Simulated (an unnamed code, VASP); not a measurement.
TaC: VASP beside the unnamed code

The input INCAR:

```
ALGO = Normal ; EDIFF = 1E-6
ENCUT = 600 ; GGA = PE
GGA_COMPAT = False ; ISIF = 2
ISMEAR = -1 ; LASPH = True
LCHARG = False ; LREAL = False
LWAVE = False ; NBANDS = 14
NELM = 120 ; PREC = Accurate
SIGMA = 0.08
```

File KPOINTS:

```
k-points
0
Gamma
  13 13 13
```

POSCAR

```
TaC
1.0
    0.0222700000      2.2381350000      2.2381350000
    2.2381350000      0.0222700000      2.2381350000
    2.2381350000      2.2381350000      0.0222700000
Ta C
1 1
Direct
    0.0000000000      0.0000000000      0.0000000000
    0.5000000000      0.5000000000      0.5000000000
```

Input for the unnamed code:

```yaml
crystal:
  lattice:
    - [0.02227, 2.238135, 2.238135]
    - [2.238135, 0.02227, 2.238135]
    - [2.238135, 2.238135, 0.02227]
  atoms:
    - { symbol: Ta, position: [0.0, 0.0, 0.0] }
    - { symbol: C, position: [0.5, 0.5, 0.5] }
kpoints:
  mp_grid: { grid: [13, 13, 13] }
  band_path:
    path:
      - [0.0, 0.0, 0.0]
      - [0.5, 0.5, 0.5]
      - [0.247543133, 0.5, 0.752456867]
      - [-0.247543133, 0.247543133, 0.5]
      - [0.0, 0.0, 0.5]
      - [0.0, 0.0, 0.0]
      - [-0.3737715665, 0.0, 0.3737715665]
      - [0.0, 0.3737715665, 0.6262284335]
      - [0.0, 0.5, 0.5]
    npoints: 5
scf:
  occupations: { method: fermi_dirac, width: 0.08 }
hamiltonian:
  xc: pbe
  pseudopotentials: { kind: all_electron, lapw: { basis_error: 0.00025 } }
output:
  forces: true
  stress: true
  eigenvalues: true
```

Change from the starting cell: equal xy, yz and zx shear strains of +1 %.

Alike in both runs: task single point; functional PBE; k mesh 13 × 13 × 13; occupations fermi-dirac, width 0.08 eV; no spin polarisation.

|  | VASP | unnamed code |
| --- | --- | --- |
| version | VASP 6.6.1 | unnamed code |
| potentials or method | VASP PAW PBE potentials, release 64 (Ta_pv, C), cutoff 600 eV | all-electron LAPW, scalar-relativistic |

|  | VASP | unnamed code | unnamed code less VASP |
| --- | --- | --- | --- |
| pressure (GPa) | 5.5 | 4.8 | -0.67 |
| traceless stress, the component that is largest in VASP (GPa) | -1.89 | -1.90 | -0.005 |

The unnamed code ran all-electron here, and VASP with PAW potentials.

Neither program's run includes spin-orbit coupling.

How long it took:

|  | VASP | unnamed code |
| --- | --- | --- |
| wall time | not given | 68 s |
| run on | 1 core | 1 thread |
| processor | AMD EPYC 7571 | Arm Neoverse V2 |
| launch command | `mpirun -np 1 vasp_std > vasp.out` | `dft run input.yaml --threads 1 --pin off --max-ram 3072MiB --backend cpu --events-out ev --progress --plain --runs-dir out` |

Each time is that of a single run on a host shared with other jobs, which can slow it. A time includes anything else that the run computed. The unnamed code was a development build. These times show the scale of the cost.
